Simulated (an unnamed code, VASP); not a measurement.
# One calculation of AlAs, two programs

INCAR

```
SYSTEM = AlAs
  PREC = Accurate
  ENCUT = 450
  EDIFF = 1E-7
  ISMEAR = 0
  SIGMA = 0.02
  LREAL = .FALSE.
  LASPH = .TRUE.
  NELM = 120
  ALGO = Normal
  ISIF = 2
  LWAVE = .FALSE.
  LCHARG = .FALSE.
  GGA = PS
  IBRION = 2
  NSW = 60
  EDIFFG = -0.002
  GGA_COMPAT = .FALSE.
  NELMIN = 4
```

KPOINTS

```
regular mesh
0
G
  8 8 8
  0 0 0
```

The input POSCAR:

```
AlAs
1.0
   -0.0148951191      2.8238211504      2.8508719576
    2.8238211504     -0.0148951191      2.8508719576
    2.8089260313      2.8089260313      0.0000000000
Al As
1 1
Direct
   -0.0008858304     -0.0008858304      0.0008858304
    0.2508858304      0.2508858304      0.2491141696
```

Input for the unnamed code:

```yaml
crystal:
  lattice:
    - [-0.0148951191, 2.8238211504, 2.8508719576]
    - [2.8238211504, -0.0148951191, 2.8508719576]
    - [2.8089260313, 2.8089260313, 0.0]
  atoms:
    - { symbol: Al, position: [-0.0008858304, -0.0008858304, 0.0008858304] }
    - { symbol: As, position: [0.2508858304, 0.2508858304, 0.2491141696] }
basis:
  ecutwfc: 420
kpoints:
  mp_grid: { grid: [8, 8, 8] }
hamiltonian:
  xc: pbesol
  pseudopotentials: { kind: paw }
scf:
  occupations: { method: gaussian, width: 0.02 }
output:
  forces: true
  stress: true
  eigenvalues: true
relax:
  adjacent_minimum: "off"
  f_tol: 0.002
  max_steps: 40
```

Change from the starting cell: strained cell.

Alike in both runs: task relaxation of the atoms; functional PBEsol; k mesh 8 × 8 × 8; occupations gaussian, width 0.02 eV; no spin polarisation.

```csv
,VASP,unnamed code
version,VASP 6.6.1,unnamed code
potentials or method,"VASP PAW PBE potentials, release 64 (Al, As)","scalar-relativistic, plane waves, PAW"
plane-wave cutoff (eV),450,420
valence electrons in the cell,8,18
```

VASP gave:

| Item | Value |
| --- | --- |
| gap on the k mesh at the Fermi level, each at its own relaxed structure (eV) | 1.24 |

Q: What did the unnamed code give for the same quantities?

A: gap on the k mesh at the Fermi level, each at its own relaxed structure (eV): 1.26.

VASP's potentials were made for PBE, not for PBEsol. VASP's potentials hold 8 valence electrons a cell and the unnamed code's 18, so a difference there can come from the potentials and not from the codes. The unnamed code's warnings: stress scf threshold loose.

How long it took:

|  | unnamed code | VASP |
| --- | --- | --- |
| wall time | 4.1 s | not given |
| run on | 2 threads | 1 core |
| processor | Intel Xeon at 2.3 GHz | virtual AMD Turin |
| launch command | `dft run input.yaml --threads 2 --pin off --max-ram 6144MiB --backend cpu --events-out ev --progress --plain --runs-dir out` | `mpirun -np 1 vasp_std > vasp.out` |

Each time is that of a single run on a shared host, so it is rough. The unnamed code's time covers its whole relaxation, of 2 steps. The unnamed code was a development build. These times show the scale of the cost.
